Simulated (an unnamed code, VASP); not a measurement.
One calculation of B2C3, two programs

INCAR

```
  PREC = Accurate
  ENCUT = 600
  EDIFF = 1E-7
  ISMEAR = 0
  SIGMA = 0.2
  LREAL = F
  LASPH = T
  NELM = 100
  ALGO = Normal
  ISIF = 3
  LWAVE = F
  LCHARG = F
  GGA = PE
  IBRION = 2
  NSW = 80
  EDIFFG = -0.025
```

KPOINTS

```
Automatic mesh
0
Gamma
  12 12 2
```

File POSCAR:

```
B2C3
1.0
    2.6081220811      0.0319498324      0.0095728302
   -1.2763916741      2.2409622142     -0.0425484876
    0.0384725924     -0.1752412266     10.9183793182
B C
4 6
Direct
    0.6782939992      0.3533780002      0.4161208472
    0.6321402917      0.3348943297      0.9142962056
    0.3369895367      0.6501211185      0.0845222800
    0.3238156617      0.6865400912      0.5763347747
    0.5730730127      0.3138408410      0.2688699293
    0.6723993118      0.2825885984      0.7720453962
    0.3462487846      0.6924543931      0.2170394458
    0.3670941280      0.6406721890      0.7392436830
    0.0367224100     -0.0470033252      0.5056596115
    0.0332228633      0.0925137640      0.0058678267
```

Input for the unnamed code:

```yaml
crystal:
  lattice:
    - [2.6081220811, 0.0319498324, 0.0095728302]
    - [-1.2763916741, 2.2409622142, -0.0425484876]
    - [0.0384725924, -0.1752412266, 10.9183793182]
  atoms:
    - { symbol: B, position: [0.6782939992, 0.3533780002, 0.4161208472] }
    - { symbol: B, position: [0.6321402917, 0.3348943297, 0.9142962056] }
    - { symbol: B, position: [0.3369895367, 0.6501211185, 0.08452228] }
    - { symbol: B, position: [0.3238156617, 0.6865400912, 0.5763347747] }
    - { symbol: C, position: [0.5730730127, 0.313840841, 0.2688699293] }
    - { symbol: C, position: [0.6723993118, 0.2825885984, 0.7720453962] }
    - { symbol: C, position: [0.3462487846, 0.6924543931, 0.2170394458] }
    - { symbol: C, position: [0.367094128, 0.640672189, 0.739243683] }
    - { symbol: C, position: [0.03672241, -0.0470033252, 0.5056596115] }
    - { symbol: C, position: [0.0332228633, 0.092513764, 0.0058678267] }
basis:
  ecutwfc: 420
kpoints:
  mp_grid: { grid: [12, 12, 2] }
hamiltonian:
  xc: pbe
scf:
  occupations: { method: gaussian, width: 0.2 }
  lower_state_search: "off"
output:
  forces: true
  stress: true
  eigenvalues: true
relax:
  adjacent_minimum: "off"
  f_tol: 0.025
  max_steps: 60
  cell: { stress_tol: 0.25 }
```

Change from the starting cell: cell x2, atoms moved at random (sigma 0.1 Å) and cell strained at random (1.5 %), then relaxed without symmetry.

Alike in both runs: task relaxation of cell and atoms; functional PBE; k mesh 12 × 12 × 2; occupations gaussian, width 0.2 eV; no spin polarisation.

|  | VASP | unnamed code |
| --- | --- | --- |
| version | VASP 6.6.1 | unnamed code |
| potentials or method | VASP PAW PBE potentials, release 64 (B, C) | scalar-relativistic, plane waves, PAW |
| plane-wave cutoff (eV) | 600 | 420 |
| valence electrons in the cell | 36 | 36 |

```csv
,VASP,unnamed code,unnamed code less VASP
relaxed volume (Å³/atom),6.14,6.14,+0.002
relaxed length of the cell vector where the two differ most in proportion (Å),10.459,10.461,+0.0024
```

Cost of the runs:

- unnamed code: 6.1 min of wall time on 1 thread of an Intel Xeon at 2.5 GHz (Skylake/Cascade Lake), started by `dft run input.yaml --threads 1 --pin off --max-ram 2560MiB --backend cpu --events-out ev --progress --plain --runs-dir out`.

Each run was timed once on a shared host, so it is rough. The unnamed code's time covers its whole relaxation, of 8 steps. The unnamed code was a development build. These times show the scale of the cost.
